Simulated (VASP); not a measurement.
# K3CO (Pm-3m) in VASP: notebook, part 2 of 2

VASP 6.6.1.

## (3) Single point, PBE

This run uses another cell than the first one, of 27.99 Å³/atom.

Input file INCAR:

```
PREC = Accurate
ENCUT = 520
EDIFF = 1E-6
ISMEAR = 0
SIGMA = 0.1
LREAL = F
LASPH = T
NELM = 80
ALGO = Normal
ISIF = 2
LWAVE = F
LCHARG = T
GGA = PE
LELF = T
LVHAR = T
NBANDS = 26
```

Input file KPOINTS:

```
regular mesh
0
Gamma
  5 5 5
```

Input file POSCAR:

```
K3CO
1.0
    5.1919435861      0.0000000000      0.0000000000
    0.0000000000      5.1919435861      0.0000000000
    0.0000000000      0.0000000000      5.1919435861
K C O
3 1 1
Direct
    0.0000000000      0.0000000000      0.5000000000
    0.0000000000      0.5000000000      0.0000000000
    0.5000000000      0.0000000000      0.0000000000
    0.5000000000      0.5000000000      0.5000000000
    0.0000000000      0.0000000000      0.0000000000
```

Potentials or basis: VASP PAW PBE potentials, release 64 (K_sv, C, O).

On the command line:

```sh
cat potpaw_PBE.64/K_sv/POTCAR potpaw_PBE.64/C/POTCAR potpaw_PBE.64/O/POTCAR > POTCAR
mpirun -np 1 vasp_std > vasp.out
```

OUTCAR:

```text
PREC = Accurate
   ENCUT = 520
   EDIFF = 1E-6
   ISMEAR = 0
   LREAL = F
   LASPH = T
   NELM = 80
   ISIF = 2
   GGA = PE

 ion  position               nearest neighbor table
   1  0.000  0.000  0.500-   5 2.60   5 2.60   2 3.67   2 3.67   3 3.67   3 3.67   2 3.67   2 3.67
                             3 3.67   3 3.67
   2  0.000  0.500  0.000-   5 2.60   5 2.60   1 3.67   1 3.67   1 3.67   3 3.67   3 3.67   1 3.67
                             3 3.67   3 3.67
   3  0.500  0.000  0.000-   5 2.60   5 2.60   1 3.67   1 3.67   2 3.67   1 3.67   2 3.67   2 3.67
[... 481 lines left out ...]
  -------------------------------------------------------------------------------------
  Total        0.0859402      0.0859402      0.0859402     -0.0000000     -0.0000000      0.0000000
  in kB        0.9838236      0.9838236      0.9838236     -0.0000000     -0.0000000      0.0000000
  external PRESSURE =       0.9838236 kB  Pullay stress =       0.0000000 kB

 VOLUME and BASIS-vectors are now :
 -----------------------------------------------------------------------------
  energy-cutoff  :      520.00
  volume of cell :      139.96
      direct lattice vectors                 reciprocal lattice vectors
     5.191943586  0.000000000  0.000000000     0.192606099  0.000000000  0.000000000
     0.000000000  5.191943586  0.000000000     0.000000000  0.192606099  0.000000000
     0.000000000  0.000000000  5.191943586     0.000000000  0.000000000  0.192606099

 POSITION                                       TOTAL-FORCE (eV/Angst)
 -----------------------------------------------------------------------------------
      0.00000      0.00000      2.59597         0.000000      0.000000      0.000000
      0.00000      2.59597      0.00000         0.000000      0.000000      0.000000
      2.59597      0.00000      0.00000         0.000000      0.000000      0.000000
      2.59597      2.59597      2.59597         0.000000      0.000000      0.000000
      0.00000      0.00000      0.00000         0.000000      0.000000      0.000000
 -----------------------------------------------------------------------------------
    total drift:                                0.000000      0.000000     -0.000000

  FREE ENERGIE OF THE ION-ELECTRON SYSTEM (eV)
  ---------------------------------------------------
  free  energy   TOTEN  =       -14.3695094322 eV

  energy  without entropy=      -14.2972660257  energy(sigma->0) =      -14.33338773
```

OSZICAR:

```text
N       E                     dE             d eps       ncg     rms          rms(c)
DAV:   1     0.263708461299E+03    0.26371E+03   -0.16620E+04   520   0.124E+03
DAV:   2     0.175878594378E+01   -0.26195E+03   -0.25583E+03   624   0.353E+02
DAV:   3    -0.195983295190E+02   -0.21357E+02   -0.21261E+02   776   0.814E+01
[... 27 lines left out ...]
DAV:  31    -0.143695607463E+02    0.22614E-04   -0.61890E-04   684   0.442E-02    0.931E-02
DAV:  32    -0.143695214969E+02    0.39249E-04   -0.28006E-04   666   0.285E-02    0.419E-02
DAV:  33    -0.143695126339E+02    0.88630E-05   -0.73871E-05   586   0.161E-02    0.270E-02
DAV:  34    -0.143695090869E+02    0.35469E-05   -0.69885E-06   350   0.542E-03    0.691E-03
DAV:  35    -0.143695094322E+02   -0.34526E-06   -0.66030E-07   272   0.292E-03
   1 F= -.14369509E+02 E0= -.14333388E+02  d E =-.722434E-01
```

Wall time 57 s (1 thread of Intel Xeon 8481C, shared host); peak memory 0.25 GiB.

Results:

| Property | Result |
| --- | --- |
| Free energy | -14.3695 eV |
| Pressure | 0.1 GPa |
| Band gap on the k mesh | zero (an odd number of electrons rules out a gap without spin polarisation) |

## (4) Relaxation of cell and atoms, PBE, target pressure 10 GPa, at which the enthalpy is minimised

This run uses another cell than the first one, of 28.63 Å³/atom.

Input file INCAR:

```
PREC     = Accurate       # precision mode
ENCUT    = 600            # plane-wave cutoff, eV
EDIFF    = 1E-6           # SCF threshold, eV
ISMEAR   = 0              # smearing method
SIGMA    = 0.1            # smearing width, eV
LREAL    = False          # projectors in reciprocal space
LASPH    = True           # aspherical terms in the spheres
NELM     = 60             # most SCF steps
ALGO     = Normal         # electronic algorithm
ISIF     = 3              # what is computed and relaxed
LWAVE    = False          # write WAVECAR
LCHARG   = False          # write CHGCAR
GGA      = PE             # functional
IBRION   = 2              # ionic algorithm
NSW      = 50             # ionic steps
EDIFFG   = -0.05          # ionic threshold
PSTRESS  = 100.0
```

Input file KPOINTS:

```
Automatic mesh
0
Gamma
  5 5 5
```

Edit POSCAR of step 3 so:

```diff
@@ -2,5 +2,5 @@
 1.0
-    5.1919435861      0.0000000000      0.0000000000
-    0.0000000000      5.1919435861      0.0000000000
-    0.0000000000      0.0000000000      5.1919435861
+    5.2310620000      0.0000000000      0.0000000000
+    0.0000000000      5.2310620000      0.0000000000
+    0.0000000000      0.0000000000      5.2310620000
 K C O
```

On the command line:

```sh
cat potpaw_PBE.64/K_sv/POTCAR potpaw_PBE.64/C/POTCAR potpaw_PBE.64/O/POTCAR > POTCAR
mpirun -np 1 vasp_std > vasp.out
```

Wall time 2.3 min (1 thread of Intel Xeon 8481C, shared host); peak memory 0.29 GiB.

Results (log left out):

```
Free energy                                                : -13.5325 eV
Relaxed volume                                             : 21.07 Å³/atom
Relaxed cell                                               : a = 4.723 Å, b = 4.723 Å, c = 4.723 Å, α = 90.00°, β = 90.00°, γ = 90.00°
Space group after relaxing (to 0.1 Å)                      : Pm-3m (No. 221)
Energy change on relaxing (the run minimises the enthalpy) : +167.4 meV/atom
Ionic steps                                                : 3
Pressure after relaxing                                    : 9.8 GPa
Band gap on the k mesh                                     : zero (an odd number of electrons rules out a gap without spin polarisation)
```

Step by step:
| step | energy change (eV) | largest force (eV/Å) | pressure (GPa) | volume (Å³) |
| --- | --- | --- | --- | --- |
| 1 | 0.0000 | 0.0000 | -0.36 | 143.14 |
| 2 | 0.6783 | 0.0000 | 8.50 | 108.12 |
| 3 | 0.8370 | 0.0000 | 9.76 | 105.34 |

Final structure:
```
CELL_PARAMETERS angstrom
4.72283 0.00000 0.00000
0.00000 4.72283 0.00000
0.00000 0.00000 4.72283
ATOMIC_POSITIONS crystal
K 0.00000 0.00000 0.50000
K 0.00000 0.50000 0.00000
K 0.50000 0.00000 0.00000
C 0.50000 0.50000 0.50000
O 0.00000 0.00000 0.00000
```

Levels at points of the mesh, in eV from the Fermi level:
```tsv
k point	band 15	band 16	band 17	band 18	band 19	band 20	band 21	band 22
(0.00, 0.00, 0.00)	0.03	0.03	0.03	0.43	0.43	0.43	3.18	4.06
```

Caveat: the cell is relaxed towards a set pressure, so the run minimises the enthalpy, not the energy; the volume moved by over 15 % at a fixed basis, so the end points are rough.

## (5) The runs side by side

| task | cell | cutoff (eV) | gap on the mesh (eV) | pressure (GPa) |
| --- | --- | --- | --- | --- |
| single point | a = 4.345 Å, 5 atoms | 520 | none | 31.1 |
| single point | a = 5.192 Å, 5 atoms | 520 | none | 0.1 |
| relaxation of cell and atoms | relaxed to 10 GPa from a = 5.231 Å, 5 atoms | 600 | none | 9.8 |

Alike in all rows: level PBE; potentials or basis VASP PAW PBE potentials, release 64 (K_sv, C, O); no spin polarisation; k mesh 5 × 5 × 5; smearing gaussian 0.1 eV.

Caveats: the cell stands under pressure (at least some runs); the cell is relaxed towards a set pressure, so the run minimises the enthalpy, not the energy (at least some runs); the volume moved by over 15 % at a fixed basis, so the end points are rough (at least some runs).

Absolute energies hang on the potentials; compare differences alone.
